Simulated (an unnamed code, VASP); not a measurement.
# One calculation of TiB, two programs

INCAR

```
SYSTEM = TiB
  PREC = Accurate
  ENCUT = 520
  EDIFF = 1E-7
  ISMEAR = 0
  SIGMA = 0.15
  LREAL = .False.
  LASPH = .True.
  NELM = 60
  ALGO = Normal
  ISIF = 2
  LWAVE = .False.
  LCHARG = .True.
  GGA = CA
  LELF = .True.
  LVHAR = .True.
  NBANDS = 14
```

KPOINTS

```
regular mesh
0
Gamma
  20 20 20
  0 0 0
```

The input POSCAR:

```
TiB
1.0
    0.0000000000      2.1010000000      1.9749400000
    2.1010000000      0.0000000000      1.9749400000
    2.1010000000      2.1010000000      0.0000000000
Ti B
1 1
Direct
    0.7500000000      0.7500000000      0.7500000000
    0.0000000000      0.0000000000      0.0000000000
```

Input for the unnamed code:

```yaml
crystal:
  lattice:
    - [0.0, 2.101, 1.97494]
    - [2.101, 0.0, 1.97494]
    - [2.101, 2.101, 0.0]
  atoms:
    - { symbol: Ti, position: [0.75, 0.75, 0.75] }
    - { symbol: B, position: [0.0, 0.0, 0.0] }
basis:
  ecutwfc: 420
kpoints:
  mp_grid: { grid: [20, 20, 20] }
hamiltonian:
  xc: lda
scf:
  occupations: { method: gaussian, width: 0.15 }
output:
  forces: true
  stress: true
  eigenvalues: true
```

Change from the starting cell: strain -0.0600 x Voigt [0, 0, 1, 0, 0, 0], atoms carried along.

Alike in both runs: task single point; functional LDA; k mesh 20 × 20 × 20; occupations gaussian, width 0.15 eV; no spin polarisation.

|  | VASP | unnamed code |
| --- | --- | --- |
| version | VASP 6.6.1 | unnamed code |
| potentials or method | VASP PAW LDA potentials, release 64 (Ti_sv, B) | scalar-relativistic, plane waves, PAW |
| plane-wave cutoff (eV) | 520 | 420 |
| valence electrons in the cell | 15 | 15 |

The unnamed code gave:

| Quantity | Value |
| --- | --- |
| gap on the k mesh at the Fermi level (eV) | none |
| pressure (GPa) | 132.6 |
| traceless stress, the component that is largest in VASP (GPa) | -11.71 |

Task: What did VASP give for the same quantities?

Result: gap on the k mesh at the Fermi level (eV): none; pressure (GPa): 132.8; traceless stress, the component that is largest in VASP (GPa): -11.64.

LDA's correlation is that of Perdew and Zunger in VASP and of Perdew and Wang (1992) in the unnamed code. A gap of «none» marks a metal or a gap that the smearing closes. Both programs put the cell under a high pressure, so it lies far from rest at this level.

Noted on VASP's run: the cell as given lies far from equilibrium.
